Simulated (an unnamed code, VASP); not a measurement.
## Tl: VASP beside the unnamed code

```
CELL_PARAMETERS angstrom
3.40140 0.00000 0.00000
-1.70070 2.94570 0.00000
0.00000 0.00000 5.44300
ATOMIC_POSITIONS crystal
Tl 0.33333 0.66667 0.25000
Tl 0.66667 0.33333 0.75000
```

Alike in both runs: task single point; functional LDA; k mesh 11 × 11 × 6; no spin polarisation.

|  | VASP | unnamed code |
| --- | --- | --- |
| version | VASP 6.6.1 | unnamed code |
| potentials or method | VASP PAW LDA potentials, release 64 (Tl_d), cutoff 520 eV | plane waves (420 eV) with PAW, scalar-relativistic |
| occupations | methfessel-paxton of order 1, width 0.01 eV | cold, width 0.01 eV |
| valence electrons in the cell | 26 | 26 |

The unnamed code gave:

| Item | Value |
| --- | --- |
| pressure (GPa) | -0.1 |
| traceless stress, the component that is largest in VASP (GPa) | 0.67 |

Question: Estimate VASP's values.

Answer: Pressure (GPa): 0.1; traceless stress, the component that is largest in VASP (GPa): 0.68.

LDA's correlation is that of Perdew and Zunger in VASP and of Perdew and Wang (1992) in the unnamed code.

Neither program's run includes spin-orbit coupling.

Cost of the runs:

- unnamed code: 1.4 s of wall time on 2 threads of an Arm Neoverse V1, started by `dft run input.yaml --threads 2 --pin off --max-ram 5120MiB --backend cpu --events-out ev --progress --plain --runs-dir out`.

Each time is that of a single run on a shared host, so it is rough. A time includes anything else that the run computed. The unnamed code was a development build.
